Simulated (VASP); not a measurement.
# K2PdC2: single point with LDA

Crystal: K2PdC2.

```
CELL_PARAMETERS angstrom
4.81640 0.00000 0.00000
-2.40820 4.17112 0.00000
0.00000 0.00000 5.93772
ATOMIC_POSITIONS crystal
K 0.66667 0.33333 0.72020
K 0.33333 0.66667 0.27980
Pd 0.00000 0.00000 0.00000
C 0.00000 0.00000 0.62020
C 0.00000 0.00000 0.37980
```

This cell differs from its parent crystal: ratio of the length along z to the lengths across it x 1.2, volume and fractional coordinates fixed.

- Program: VASP 6.6.1
- Task: single point
- Functional: LDA
- Potentials or basis: VASP PAW LDA potentials, release 64 (K_sv, Pd, C)
- Cutoff: 520 eV
- k mesh: 9 × 9 × 6
- Occupations: gaussian, width 0.05 eV
- Spin: no spin polarisation
- Dipole correction: no
- Further INCAR settings: ALGO = Normal; EDIFF = 1e-06; NBANDS = 26

```
Pressure               : -9.9 GPa
Largest force          : 5.986 eV/Å
Band gap on the k mesh : 1.64 eV (least direct gap 1.70 eV)
```

Forces on the atoms (eV/Å):
```
K    0.000  0.000  0.105
K    0.000  0.000 -0.105
Pd   0.000  0.000  0.000
C    0.000  0.000 -5.986
C    0.000  0.000  5.986
```

Stress tensor (GPa, compression positive):
```
  0.67   0.00   0.00
  0.00   0.67   0.00
  0.00   0.00 -30.91
```

Levels at points of the mesh, in eV from the valence-band top:
```tsv
k point	band 14	band 15	band 16	band 17	band 18	band 19	band 20	band 21	band 22	band 23
(0.00, 0.00, 0.00)	-1.15	-1.15	-1.08	-0.69	-0.69	4.18	4.18	4.31	5.15	5.25
(0.00, 0.00, 0.50)	-1.02	-0.70	-0.70	-0.01	-0.01	2.81	2.81	3.09	4.22	6.64
```

It took 2.8 min on 1 thread of Intel(R) Xeon(R) Processor (Emerald Rapids) (shared host), peak memory 0.33 GiB.

Caveat: the stress differs along the axes, from -31 to 1 GPa; forces of over 1 eV/Å act on the atoms, so gaps and moduli don't describe the material at rest. A k mesh can miss the band edges.
